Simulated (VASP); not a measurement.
Write the native input for VASP 6.6.1 that does the following.

| Item | Value |
| --- | --- |
| Task | single point |
| Functional | r2SCAN |
| Potentials or basis | VASP PAW PBE potentials, release 64 (W_sv, C) |
| Cutoff | 520 eV |
| k mesh | 24 × 24 × 18 |
| Occupations | gaussian, width 0.1 eV |
| Spin | no spin polarisation |
| Dipole correction | no |
| Further INCAR settings | ALGO = Normal; EDIFF = 1e-06; NBANDS = 16 |

Crystal: WC.

```
W C
1.0
     2.92055    0.00000    0.00000
    -1.46028    2.52927    0.00000
     0.00000    0.00000    2.79365
W C
1 1
Cartesian
  0.0000 0.0000 0.0000
  1.4603 0.8431 1.3968
```

This cell differs from its parent crystal: uniaxial strain along c: -1.5 %, then relaxed in part.

These files were run (other wordings do the same):

POSCAR

```
WC
1.0
    2.9205510693      0.0000000000      0.0000000000
   -1.4602755346      2.5292714190      0.0000000000
    0.0000000000      0.0000000000      2.7936481081
W C
1 1
Direct
    0.0000000001     -0.0000000001      0.0000000000
    0.6666666665      0.3333333335      0.5000000000
```

INCAR.step1

```
  PREC = Accurate
  ENCUT = 520
  ISMEAR = 0
  SIGMA = 0.1
  LREAL = F
  LASPH = T
  NELM = 100
  NBANDS = 16
  GGA = PE
  ALGO = Normal
  EDIFF = 1E-4
  LWAVE = T
  LCHARG = F
```

INCAR.step2

```
  PREC = Accurate
  ENCUT = 520
  EDIFF = 1E-6
  ISMEAR = 0
  SIGMA = 0.1
  LREAL = F
  LASPH = T
  NELM = 100
  ALGO = Normal
  ISIF = 2
  LWAVE = F
  LCHARG = F
  METAGGA = R2SCAN
  LMIXTAU = T
  NBANDS = 16
  ISTART = 1
```

KPOINTS

```
regular mesh
0
Gamma
  24 24 18
```

Potentials or basis: VASP PAW PBE potentials, release 64 (W_sv, C).

Run with:

```console
$ cat potpaw_PBE.64/W_sv/POTCAR potpaw_PBE.64/C/POTCAR > POTCAR
$ cp INCAR.step1 INCAR
$ mpirun -np 1 vasp_std > vasp.out
$ cp INCAR.step2 INCAR
$ mpirun -np 1 vasp_std > vasp.out
```

Results of the run:

| Quantity | Value |
| --- | --- |
| Pressure | 6.7 GPa |
| Band gap on the k mesh | zero (bands 9 and 10 overlap by 1.50 eV) |

Caveat: the cell differs from its parent crystal (uniaxial strain along c: -1.5 %, then relaxed in part); the stress differs along the axes, from 2 to 16 GPa; the PAW data sets were made with another functional, which shifts forces and pressure a little; spin-orbit coupling is left out, which moves the levels of the heavy elements.

It took 13 min on 1 thread of Oxide Virtual Turin-like Processor, on a shared host, peak memory 0.28 GiB.
